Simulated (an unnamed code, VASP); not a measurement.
**BeCdO2 in VASP and in the unnamed code**

The input POSCAR:

```
BeCdO2
1.0
    1.5566484902      0.8987314249      5.3926538993
   -1.5566484902      0.8987314249      5.3926538993
    0.0000000000     -1.7974628498      5.3926538993
Be Cd O
1 1 2
Direct
    0.9950588042     -0.0049411958     -0.0049411958
    0.4938357245      0.4938357245      0.4938357245
    0.3613853096      0.3613853096      0.3613853096
    0.8997201618      0.8997201618      0.8997201618
```

Contents of INCAR.step1:

```
PREC     = Accurate       # precision mode
ENCUT    = 520            # plane-wave cutoff, eV
ISMEAR   = 0              # smearing method
SIGMA    = 0.01           # smearing width, eV
LREAL    = False          # projectors in reciprocal space
LASPH    = True           # aspherical terms in the spheres
NELM     = 100            # most SCF steps
NBANDS   = 21             # bands
GGA      = PE             # functional
ALGO     = Normal         # electronic algorithm
EDIFF    = 1E-4           # SCF threshold, eV
LWAVE    = True           # write WAVECAR
LCHARG   = False          # write CHGCAR
```

The input INCAR.step2:

```
PREC     = Accurate       # precision mode
ENCUT    = 520            # plane-wave cutoff, eV
EDIFF    = 1E-6           # SCF threshold, eV
ISMEAR   = 0              # smearing method
SIGMA    = 0.01           # smearing width, eV
LREAL    = False          # projectors in reciprocal space
LASPH    = True           # aspherical terms in the spheres
NELM     = 100            # most SCF steps
ALGO     = Normal         # electronic algorithm
ISIF     = 2              # what is computed and relaxed
LWAVE    = False          # write WAVECAR
LCHARG   = True           # write CHGCAR
METAGGA  = R2SCAN         # meta-GGA
LMIXTAU  = True         
LELF     = True           # ELF
LVHAR    = True         
NBANDS   = 21             # bands
ISTART   = 1
```

KPOINTS

```
regular mesh
0
Gamma
  10 10 10
```

Input for the unnamed code:

```yaml
crystal:
  lattice:
    - [1.5566484902, 0.8987314249, 5.3926538993]
    - [-1.5566484902, 0.8987314249, 5.3926538993]
    - [0.0, -1.7974628498, 5.3926538993]
  atoms:
    - { symbol: Be, position: [0.9950588042, -0.0049411958, -0.0049411958] }
    - { symbol: Cd, position: [0.4938357245, 0.4938357245, 0.4938357245] }
    - { symbol: O, position: [0.3613853096, 0.3613853096, 0.3613853096] }
    - { symbol: O, position: [0.8997201618, 0.8997201618, 0.8997201618] }
kpoints:
  mp_grid: { grid: [10, 10, 10] }
  band_path:
    path:
      - [0.0, 0.0, 0.0]
      - [-0.5, -0.5, -0.5]
      - [-0.5, -0.1840804637, -0.8159195363]
      - [-0.1840804637, 0.1840804637, -0.5]
      - [0.0, 0.0, -0.5]
      - [0.0, 0.3420402318, -0.3420402318]
      - [-0.3420402318, 0.0, -0.6579597682]
      - [-0.5, 0.0, -0.5]
    npoints: 1
hamiltonian:
  xc: r2scan
scf:
  occupations: { method: fixed }
  n_extra_bands: 5
output:
  forces: true
  stress: true
  eigenvalues: true
```

Change from the starting cell: epitaxial_xy strain +2.1%.

Alike in both runs: task single point; functional r2SCAN; k mesh 10 × 10 × 10; no spin polarisation.

```csv
,VASP,unnamed code
version,VASP 6.6.1,unnamed code
potentials or method,"VASP PAW PBE potentials, release 64 (Be, Cd, O)","plane waves, PAW"
plane-wave cutoff (eV),520,500
occupations,"gaussian, width 0.01 eV",fixed
valence electrons in the cell,26,34
```

```csv
,VASP,unnamed code,unnamed code less VASP
gap on the k mesh at the Fermi level (eV),1.37,1.38,+0.013
pressure (GPa),-1.1,-2.6,-1.49
"traceless stress, the component that is largest in VASP (GPa)",2.69,2.64,-0.053
rms of the force components (eV/Å),0.081,0.000,-0.0805
```

VASP's potentials were made for PBE, not for r2SCAN. Atom by atom the forces differ by 0.081 eV/Å (rms over components). VASP's potentials hold 26 valence electrons a cell and the unnamed code's 34, so a difference there can come from the potentials and not from the codes.

Cost of the runs:

- unnamed code: 8.2 s of wall time on 4 threads of an Arm Neoverse V1, started by `dft run input.yaml --threads 4 --pin off --max-ram 3686MiB --backend cpu --events-out ev --progress --plain --runs-dir out`.

Each run was timed once on a shared host, so it is rough. A run may also have computed things that aren't shown. The unnamed code was a development build.
